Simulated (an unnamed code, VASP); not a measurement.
**One calculation of TaS2, two programs**

```xyz
3
Lattice="3.2376 0.0000 0.0000 -1.6188 2.8039 0.0000 0.0000 0.0000 24.5200" Properties=species:S:1:pos:R:3 pbc="T T T"
S     1.6188    0.9346    7.7203
S     1.6188    0.9346   10.8712
Ta    0.0000    1.8692    9.3028
```

Alike in both runs: task single point; functional PBEsol; k mesh 12 × 12 × 1; occupations gaussian, width 0.04 eV; no spin polarisation.

|  | VASP | unnamed code |
| --- | --- | --- |
| version | VASP 6.6.1 | unnamed code |
| potentials or method | VASP PAW PBE potentials, release 64 (S, Ta_pv), cutoff 400 eV | scalar-relativistic, plane waves, PAW |
| valence electrons in the cell | 23 | 25 |

```tsv
	VASP	unnamed code	unnamed code less VASP
gap on the k mesh at the Fermi level (eV)	none	none	-
rms of the force components (eV/Å)	0.077	0.074	-0.0032
```

VASP's potentials were made for PBE, not for PBEsol, and the unnamed code warns of the same on its side. A gap of «none» marks a metal or a gap that the smearing closes. VASP's potentials hold 23 valence electrons a cell and the unnamed code's 25, so a difference there can come from the potentials and not from the codes. The unnamed code's warnings: xc potential rough in thin density.

Spin-orbit coupling is off throughout.

Cost of the runs:

|  | VASP | unnamed code |
| --- | --- | --- |
| wall time | not given | 3.7 s |
| run on | 1 core | 2 threads |
| processor | Intel Xeon 8259CL | Intel Xeon 6975P-C (Granite Rapids) |
| launch command | `mpirun -np 1 vasp_std > vasp.out` | `dft run input.yaml --threads 2 --pin off --max-ram 5120MiB --backend cpu --events-out ev --progress --plain --runs-dir out` |

Each run was timed once on a shared host, so it is rough. A time includes anything else that the run computed. The unnamed code was a development build. These times show the scale of the cost.
